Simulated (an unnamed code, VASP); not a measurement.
**Two plane-wave programs on Sn**

The input INCAR:

```
SYSTEM = Sn
  ALGO = Normal
  EDIFF = 1E-6
  ENCUT = 520
  GGA = PE
  GGA_COMPAT = .FALSE.
  ISIF = 2
  ISMEAR = 0
  IVDW = 12
  KPAR = 4
  LASPH = .TRUE.
  LCHARG = .FALSE.
  LORBIT = 11
  LORBMOM = .TRUE.
  LREAL = .FALSE.
  LSORBIT = .TRUE.
  LWAVE = .FALSE.
  MAGMOM = 0 0 0
  NBANDS = 25
  NELM = 150
  PREC = Accurate
  SIGMA = 0.1
```

KPOINTS

```
k-points
0
G
  16 16 16
  0 0 0
```

The input POSCAR:

```
Sn
1.0
   -1.7544065257      1.7546136901      2.1674907809
    1.7544065257     -1.7546136901      2.1674907809
    1.7544065257      1.7546136901     -2.1674907809
Sn
1
Direct
    0.0000000000      0.0000000000      0.0000000000
```

Input for the unnamed code:

```yaml
crystal:
  lattice:
    - [-1.7544065257, 1.7546136901, 2.1674907809]
    - [1.7544065257, -1.7546136901, 2.1674907809]
    - [1.7544065257, 1.7546136901, -2.1674907809]
  atoms:
    - { symbol: Sn, position: [0.0, 0.0, 0.0] }
basis:
  ecutwfc: 420
kpoints:
  mp_grid: { grid: [16, 16, 16] }
  band_path:
    path:
      - [[0.0, 0.0, 0.0], [2.952e-05, -2.952e-05, 0.5], [0.25002952, 0.24997048, 0.25], [1.476e-05, 0.49998524, -1.476e-05], [0.0, 0.0, 0.0], [0.5, 0.5, -0.5], [0.41381389, 0.58618611, -0.41381389]]
      - [[-0.41378437, 0.41378437, 0.41378437], [0.0, 0.0, 0.0]]
      - [[2.952e-05, -2.952e-05, 0.5], [-0.32758809, 0.32758809, 0.49998066]]
      - [[0.50001018, 0.49998982, -0.32761761], [0.5, 0.5, -0.5]]
    npoints: 10
hamiltonian:
  xc: pbe
  dispersion: d3bj
scf:
  occupations: { method: gaussian, width: 0.1 }
output:
  forces: true
  stress: true
  eigenvalues: true
  populations: true
  dos: { projected: true, de: 0.02 }
  bader: false
  write_density: true
  write_potential: true
  elf: true
  volumetric_format: npy
magnetization:
  noncollinear: true
  spin_orbit: true
```

Alike in both runs: task single point; functional PBE; dispersion D3(BJ); k mesh 16 × 16 × 16; occupations gaussian, width 0.1 eV; non-collinear spin, spin-orbit coupling.

|  | VASP | unnamed code |
| --- | --- | --- |
| version | VASP 6.6.1 | unnamed code |
| potentials or method | VASP PAW PBE potentials, release 64 (Sn_d) | plane waves, PAW |
| plane-wave cutoff (eV) | 520 | 420 |
| valence electrons in the cell | 14 | 14 |

|  | VASP | unnamed code | unnamed code less VASP |
| --- | --- | --- | --- |
| pressure (GPa) | -0.1 | 0.0 | +0.04 |
| traceless stress, the component that is largest in VASP (GPa) | -0.05 | -0.05 | -0.006 |

Time and hardware:

|  | unnamed code | VASP |
| --- | --- | --- |
| wall time | 76 s | not given |
| run on | 1 thread | 4 cores (one MPI rank each) |
| processor | Intel Xeon Platinum 8259CL (Skylake/Cascade Lake) | Intel Xeon Platinum 8488C (Sapphire Rapids) |
| launch command | `dft run input.yaml --threads 1 --pin off --max-ram 2560MiB --backend cpu --events-out ev --progress --plain --runs-dir out` | `mpirun -np 4 vasp_ncl > vasp.out` |

Each run was timed once on a host shared with other jobs, which can slow it. A time includes anything else that the run computed. The unnamed code was a development build.
